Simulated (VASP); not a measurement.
# TaN (P6/mmm) in VASP: further runs, part 2 of 2

VASP 6.6.1.

## (4) Single point, r2SCAN

This run uses another cell than the first one, of 11.22 Å³/atom.

The input, POSCAR:

```
TaN
1.0
    5.1826284370      0.0000000000      0.0000000000
   -2.5913142185      4.4882878848      0.0000000000
    0.0000000000      0.0000000000      2.8937394721
Ta N
3 3
Direct
    0.0000000000      0.0000000000      0.0000000000
    0.3333333333      0.6666666667      0.5000000000
    0.6666666667      0.3333333333      0.5000000000
    0.5000000000      0.0000000000      0.0000000000
    0.5000000000      0.5000000000      0.0000000000
    0.0000000000      0.5000000000      0.0000000000
```

The input, INCAR.step1:

```
SYSTEM = TaN
ALGO = Normal ; EDIFF = 1E-4
ENCUT = 520 ; GGA = PE
ISMEAR = 0 ; LASPH = .True.
LCHARG = .False. ; LREAL = .False.
LWAVE = .True. ; NBANDS = 33
NELM = 60 ; PREC = Accurate
SIGMA = 0.1
```

The input, INCAR.step2:

```
SYSTEM = TaN
ALGO = Normal ; EDIFF = 1E-7
ENCUT = 520 ; ISIF = 2
ISMEAR = 0 ; ISTART = 1
LASPH = .True. ; LCHARG = .False.
LMIXTAU = .True. ; LREAL = .False.
LWAVE = .False. ; METAGGA = R2SCAN
NBANDS = 33 ; NELM = 60
PREC = Accurate ; SIGMA = 0.1
```

The input, KPOINTS:

```
k-points
0
Gamma
  12 12 12
  0 0 0
```

Potentials or basis: VASP PAW PBE potentials, release 64 (Ta_pv, N).

On the command line:

```
cat potpaw_PBE.64/Ta_pv/POTCAR potpaw_PBE.64/N/POTCAR > POTCAR
cp INCAR.step1 INCAR
mpirun -np 1 vasp_std > vasp.out
cp INCAR.step2 INCAR
mpirun -np 1 vasp_std > vasp.out
```

OUTCAR:

```text
SYSTEM = TaN
   EDIFF = 1E-7
   ENCUT = 520
   ISIF = 2
   ISMEAR = 0
   ISTART = 1
   LASPH = .True.
   LREAL = .False.
   METAGGA = R2SCAN
   NELM = 60
   PREC = Accurate

 ion  position               nearest neighbor table
   1  0.000  0.000  0.000-   5 2.59   6 2.59   6 2.59   5 2.59   4 2.59   4 2.59   3 3.32   3 3.32
                             2 3.32   2 3.32   2 3.32   3 3.32   2 3.32   3 3.32   2 3.32   3 3.32
   2  0.333  0.667  0.500-   4 2.08   4 2.08   6 2.08   6 2.08   5 2.08   5 2.08   3 2.99   3 2.99
                             3 2.99   1 3.32   1 3.32   1 3.32   1 3.32   1 3.32   1 3.32
   3  0.667  0.333  0.500-   4 2.08   4 2.08   6 2.08   6 2.08   5 2.08   5 2.08   2 2.99   2 2.99
                             2 2.99   1 3.32   1 3.32   1 3.32   1 3.32   1 3.32   1 3.32
   4  0.500  0.000  0.000-   2 2.08   3 2.08   2 2.08   3 2.08   1 2.59   1 2.59
   5  0.500  0.500  0.000-   2 2.08   3 2.08   2 2.08   3 2.08   1 2.59   1 2.59
   6  0.000  0.500  0.000-   2 2.08   3 2.08   2 2.08   3 2.08   1 2.59   1 2.59

  LATTYP: Found a hexagonal cell.
 ALAT       =     5.1826284370
 C/A-ratio  =     0.5583536438

  Lattice vectors:

 A1 = (   5.1826284370,   0.0000000000,   0.0000000000)
 A2 = (  -2.5913142185,   4.4882878848,   0.0000000000)
 A3 = (   0.0000000000,   0.0000000000,   2.8937394721)

Analysis of symmetry for initial positions (statically):
=====================================================================
 Subroutine PRICEL returns:
 Original cell was already a primitive cell.

 Routine SETGRP: Setting up the symmetry group for a
 hexagonal supercell.

 Subroutine GETGRP returns: Found 24 space group operations
 (whereof 24 operations were pure point group operations)
 out of a pool of 24 trial point group operations.

The static configuration has the point symmetry D_6h.

Analysis of symmetry for dynamics (positions and initial velocities):
=====================================================================
 Subroutine PRICEL returns:
 Original cell was already a primitive cell.

 Routine SETGRP: Setting up the symmetry group for a
[... 139 lines left out ...]
   METAGGA = R2SCAN    functional components
   LHFCALC =     F    Hartree Fock is set to
   AEXX    =    0.0000 exact exchange contribution
   IVDW    =     0    specifies the selected vdW correction
   LEPSILON=     F    determine dielectric tensor
   LRPA    =     F    only Hartree local field effects (RPA)
 non-spin polarized calculation
 Gauss-broadening in eV      SIGMA  =   0.10
  energy-cutoff  :      520.00
  volume of cell :       67.31
 maximum number of plane-waves:      1836
 NGX is ok and might be reduce to    40

 number of electron      47.9999996 magnetization

 Free energy of the ion-electron system (eV)
  ---------------------------------------------------
  ext. energy  EPLUGINS =         0.00000000
  ---------------------------------------------------
  free energy    TOTEN  =      -178.35078979 eV

  energy without entropy =     -178.34741568  energy(sigma->0) =     -178.34910274

 E-fermi :   8.3459     XC(G=0): -14.0949

 val. band max:        8.3034120121   @ k =   0.0833   0.0833   0.1667
 cond. band min:       8.3583304445   @ k =   0.1667   0.0000   0.1667
 fundamental gap:      0.0549184324
 Fermi energy:         8.3458630365

 k-point     1 :       0.0000    0.0000    0.0000
  band No.  band energies     occupation
      1     -29.3143      2.00000
      2     -29.3143      2.00000
      3     -28.8922      2.00000
      4     -28.8922      2.00000
      5     -28.6540      2.00000
      6     -28.5121      2.00000
[... 853 lines left out ...]
     32      12.1486      0.00000
     33      12.2135      0.00000

 [... further k-points ...]

------------------------ aborting loop because EDIFF is reached ----------------------------------------

  FORCE on cell =-STRESS in cart. coord.  units (eV):
  Direction    XX          YY          ZZ          XY          YZ          ZX
  --------------------------------------------------------------------------------------
  -------------------------------------------------------------------------------------
  Total        4.1024359      4.1024359      4.2474905      0.0000000      0.0000000     -0.0000000
  in kB       97.6477357     97.6477357    101.1003810      0.0000000      0.0000000     -0.0000000
  external PRESSURE =      98.7986175 kB  Pullay stress =       0.0000000 kB

 VOLUME and BASIS-vectors are now :
 -----------------------------------------------------------------------------
  energy-cutoff  :      520.00
  volume of cell :       67.31
      direct lattice vectors                 reciprocal lattice vectors
     5.182628437  0.000000000  0.000000000     0.192952285  0.111401054  0.000000000
    -2.591314218  4.488287885  0.000000000     0.000000000  0.222802108  0.000000000
     0.000000000  0.000000000  2.893739472     0.000000000  0.000000000  0.345573611

 POSITION                                       TOTAL-FORCE (eV/Angst)
 -----------------------------------------------------------------------------------
      0.00000      0.00000      0.00000        -0.000000      0.000000      0.000000
     -0.00000      2.99219      1.44687        -0.000000      0.000000     -0.000000
      2.59131      1.49610      1.44687         0.000000     -0.000000      0.000000
      2.59131      0.00000      0.00000        -0.000000      0.000000      0.000000
      1.29566      2.24414      0.00000        -0.000000      0.000000      0.000000
     -1.29566      2.24414      0.00000        -0.000000      0.000000      0.000000
 -----------------------------------------------------------------------------------
    total drift:                               -0.000000      0.000000     -0.000000

  FREE ENERGIE OF THE ION-ELECTRON SYSTEM (eV)
  ---------------------------------------------------
  free  energy   TOTEN  =      -178.3507897929 eV

  energy  without entropy=     -178.3474156793  energy(sigma->0) =     -178.34910274
```

OSZICAR.step1:

```text
N       E                     dE             d eps       ncg     rms          rms(c)
DAV:   1     0.451722751489E+03    0.45172E+03   -0.25925E+04  8778   0.153E+03
DAV:   2    -0.456086857887E+02   -0.49733E+03   -0.47438E+03 10080   0.451E+02
DAV:   3    -0.747592267784E+02   -0.29151E+02   -0.28524E+02 10727   0.105E+02
DAV:   4    -0.753714712429E+02   -0.61224E+00   -0.60600E+00 10971   0.148E+01
DAV:   5    -0.753859669765E+02   -0.14496E-01   -0.14475E-01 11183   0.179E+00    0.471E+01
DAV:   6    -0.652203205620E+02    0.10166E+02   -0.48135E+01 11177   0.388E+01    0.203E+01
DAV:   7    -0.648639798127E+02    0.35634E+00   -0.36926E+00 11268   0.142E+01    0.117E+01
DAV:   8    -0.647128186288E+02    0.15116E+00   -0.65359E-01 11019   0.511E+00    0.411E+00
DAV:   9    -0.646809526131E+02    0.31866E-01   -0.85384E-02 10834   0.273E+00    0.466E-01
DAV:  10    -0.646797623431E+02    0.11903E-02   -0.17492E-02 11296   0.747E-01    0.214E-01
DAV:  11    -0.646794631582E+02    0.29918E-03   -0.27695E-03 11002   0.351E-01    0.503E-02
DAV:  12    -0.646794452863E+02    0.17872E-04   -0.17654E-04  7923   0.969E-02
   1 F= -.64679445E+02 E0= -.64677810E+02  d E =-.326989E-02
```

It took 7.5 min on 1 thread of Intel Xeon 6975P-C (Granite Rapids), shared host; peak memory 0.36 GiB.

What came out:

* Free energy: -178.3508 eV
* Pressure: 9.9 GPa
* Band gap on the k mesh: zero (bands 24 and 25 overlap by 2.29 eV)

Stress tensor (GPa, compression positive):
```
 9.76  0.00  0.00
 0.00  9.76  0.00
 0.00  0.00 10.11
```

Levels at points of the mesh, in eV from the Fermi level:
```csv
k point,band 20,band 21,band 22,band 23,band 24,band 25,band 26,band 27,band 28,band 29
"(0.00, 0.00, 0.00)",-3.40,-3.40,-2.82,-2.26,-1.24,-1.24,0.89,0.89,1.49,2.29
"(0.50, 0.00, 0.00)",-5.01,-3.79,-3.30,-1.80,-0.71,1.40,1.90,2.01,2.40,2.53
"(0.00, 0.00, 0.50)",-4.05,-3.47,-3.47,-2.19,1.00,1.00,1.43,2.13,2.56,2.56
"(0.50, 0.00, 0.50)",-4.85,-3.72,-3.42,-2.39,-1.43,1.05,1.51,3.21,3.59,3.63
```

Caveat: the cell stands under pressure; the PAW data sets were made with another functional, which shifts forces and pressure a little; spin-orbit coupling is left out, which moves the levels of the heavy elements.

## (5) Summary

```tsv
cell	k mesh	smearing	gap on the mesh (eV)	pressure (GPa)
a = 5.239, b = 5.239, c = 2.905 Å, angles 90.0, 90.0, 120.0°, 6 atoms	12 × 12 × 16	gaussian 0.15 eV	none	1.6
a = 5.138, b = 5.138, c = 2.885 Å, angles 90.0, 90.0, 120.0°, 6 atoms	12 × 12 × 12	gaussian 0.1 eV	none	17.1
a = 5.183, b = 5.183, c = 2.894 Å, angles 90.0, 90.0, 120.0°, 6 atoms	12 × 12 × 12	gaussian 0.1 eV	none	9.9
```

Alike in all rows: task single point; level r2SCAN; potentials or basis VASP PAW PBE potentials, release 64 (Ta_pv, N); no spin polarisation; cutoff (eV) 520.

Caveats: the PAW data sets were made with another functional, which shifts forces and pressure a little; spin-orbit coupling is left out, which moves the levels of the heavy elements; the cell stands under pressure (at least some runs).

Total energies depend on the potentials used, so only differences within one code and one set of settings carry meaning.

The gap in the log of VASP goes by the Fermi energy; the results here count the filled bands.